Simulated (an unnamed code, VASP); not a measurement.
## Two plane-wave programs on CdS

```
CELL_PARAMETERS angstrom
-0.04762 2.93921 2.93921
2.93921 -0.04762 2.93921
2.89160 2.89160 0.00000
ATOMIC_POSITIONS crystal
Cd 0.99642 0.99642 0.00358
S 0.25358 0.25358 0.24642
```

Change from the starting cell: shear_xy strain -3.2%.

Alike in both runs: task single point; functional r2SCAN; k mesh 8 × 8 × 8; no spin polarisation.

```csv
,VASP,unnamed code
version,VASP 6.6.1,unnamed code
potentials or method,"VASP PAW PBE potentials, release 64 (Cd_sv_GW, S)","plane waves, PAW"
plane-wave cutoff (eV),700,500
occupations,"gaussian, width 0.01 eV",fixed
valence electrons in the cell,26,26
```

The unnamed code gave:

```
gap on the k mesh at the Fermi level (eV)                     : 1.47
pressure (GPa)                                                : 0.0
traceless stress, the component that is largest in VASP (GPa) : 0.84
```

Task: Which values does VASP return?

Result: gap on the k mesh at the Fermi level (eV): 1.47; pressure (GPa): -0.1; traceless stress, the component that is largest in VASP (GPa): 0.84.

VASP's potentials were made for PBE, not for r2SCAN.

Cost of the runs:

|  | VASP | unnamed code |
| --- | --- | --- |
| wall time | not given | 9.7 s |
| run on | 1 core | 4 threads |
| processor | Intel Xeon Platinum 8375C (Ice Lake) | not recorded |
| launch command | `mpirun -np 1 vasp_std > vasp.out` | `dft run input.yaml --threads 4 --pin off --max-ram 3686MiB --backend cpu --events-out ev --progress --plain --runs-dir out` |

Each run was timed once on a shared host, so it is rough. A time includes anything else that the run computed. The unnamed code was a development build.
